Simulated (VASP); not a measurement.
# SnO: single point with PBE+D3(BJ)

System: SnO, a slab with vacuum.

```
CELL_PARAMETERS angstrom
3.82015 0.00030 0.00000
-0.00030 3.82015 0.00000
0.00000 0.00000 22.22608
ATOMIC_POSITIONS crystal
Sn 0.99995 0.99995 0.20246
Sn 0.49995 0.49995 0.30804
Sn 0.99995 0.99995 0.41932
Sn 0.49995 0.49995 0.52490
O 0.99995 0.49995 0.25531
O 0.49995 0.99995 0.25531
O 0.99995 0.49995 0.47204
O 0.49995 0.99995 0.47204
```

This cell differs from its parent crystal: layers slid over each other, then relaxed in part.

```yaml
Program: VASP 6.6.1
Task: single point
Functional: PBE
Dispersion: D3(BJ)
Potentials_or_basis: VASP PAW PBE potentials, release 64 (Sn_d, O)
Cutoff: 520 eV
k_mesh: 7 × 7 × 1
Occupations: gaussian, width 0.05 eV
Spin: no spin polarisation
```

| Quantity | Value |
| --- | --- |
| Largest force | 0.098 eV/Å |
| Band gap on the k mesh | 1.24 eV (least direct gap 2.18 eV) |
| Dispersion energy per atom | -0.183 eV |

Forces on the atoms (eV/Å):
```
Sn   0.000  0.000 -0.098
Sn   0.000  0.000  0.091
Sn   0.000  0.000 -0.093
Sn   0.000  0.000  0.095
O    0.000  0.000  0.005
O    0.000  0.000  0.005
O    0.000  0.000 -0.002
O    0.000  0.000 -0.002
```

Levels at points of the mesh, in eV from the valence-band top:
| k point | band 36 | band 37 | band 38 | band 39 | band 40 | band 41 | band 42 | band 43 | band 44 | band 45 |
| --- | --- | --- | --- | --- | --- | --- | --- | --- | --- | --- |
| (0.00, 0.00, 0.00) | -2.60 | -2.59 | -2.59 | -1.26 | -0.03 | 2.15 | 2.24 | 2.37 | 3.72 | 3.72 |

It took 5.3 min on 1 thread of Oxide Virtual Turin-like Processor, with other jobs on the host, peak memory 0.36 GiB.

Caveat: the cell differs from its parent crystal (layers slid over each other, then relaxed in part); spin-orbit coupling is left out, which moves the levels of the heavy elements.
